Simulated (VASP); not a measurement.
Input of a VASP 6.6.1 run:

The input INCAR:

```
SYSTEM = ZnSe
ALGO = Normal ; EDIFF = 1E-8
ENCUT = 600 ; GGA = PS
IBRION = 6 ; ISIF = 3
ISMEAR = 0 ; LASPH = .True.
LCHARG = .False. ; LREAL = .False.
LWAVE = .False. ; NBANDS = 16
NELM = 100 ; NFREE = 2
NSW = 1 ; POTIM = 0.015
PREC = Accurate ; SIGMA = 0.01
```

KPOINTS

```
k-points
0
Gamma
  8 8 8
  0 0 0
```

The input POSCAR:

```
ZnSe
1.0
    0.0000000000      2.7260562757      2.7260562757
    2.7260562757      0.0000000000      2.7260562757
    2.7260562757      2.7260562757      0.0000000000
Zn Se
1 1
Direct
    0.0000000000      0.0000000000      0.0000000000
    0.7500000000      0.7500000000      0.7500000000
```

Potentials or basis: VASP PAW PBE potentials, release 64 (Zn, Se).

Run with:

```bash
$ cat potpaw_PBE.64/Zn/POTCAR potpaw_PBE.64/Se/POTCAR > POTCAR
$ mpirun -np 1 vasp_std > vasp.out
```

**Question.** Estimate the elastic constants C11, C12, C44.

**Answer.** 122, 91, 39 GPa.

**Question.** Predict the Voigt bulk modulus.

**Answer.** 101 GPa.

**Question.** Predict the highest phonon frequency at Γ, LO-TO splitting left out.

**Answer.** 248 cm⁻¹.

Phonon frequencies in cm⁻¹ (negative: imaginary):
```tsv
q point	frequencies
(0.000, 0.000, 0.000)	0 0 0 248 248 248
```

On the elastic constants: the cell is under a pressure of 8.4 GPa, the mean of the first three numbers on OUTCAR's first "in kB" line. By the convention of its IBRION = 6 tables, VASP leaves the pressure out of the nine constants of the upper-left block (C11, C12, …, C33). The slopes of stress against strain, which give the moduli and decide stability, include it. So 8.4 GPa was added to those nine, and the others, such as C44, are unchanged. That makes C11 122 GPa in place of 114, and the Voigt bulk modulus 101 GPa in place of 93.

Caveat: the cell is under stress, which shifts elastic constants; the PAW data sets were made with another functional, which shifts forces and pressure a little.

Timing: the PBEsol elastic-constant run behind this (2 atoms in its input) took 13 min on one MPI rank of Intel Xeon Platinum 8259CL (Skylake/Cascade Lake). The host was shared, so the time is rough.
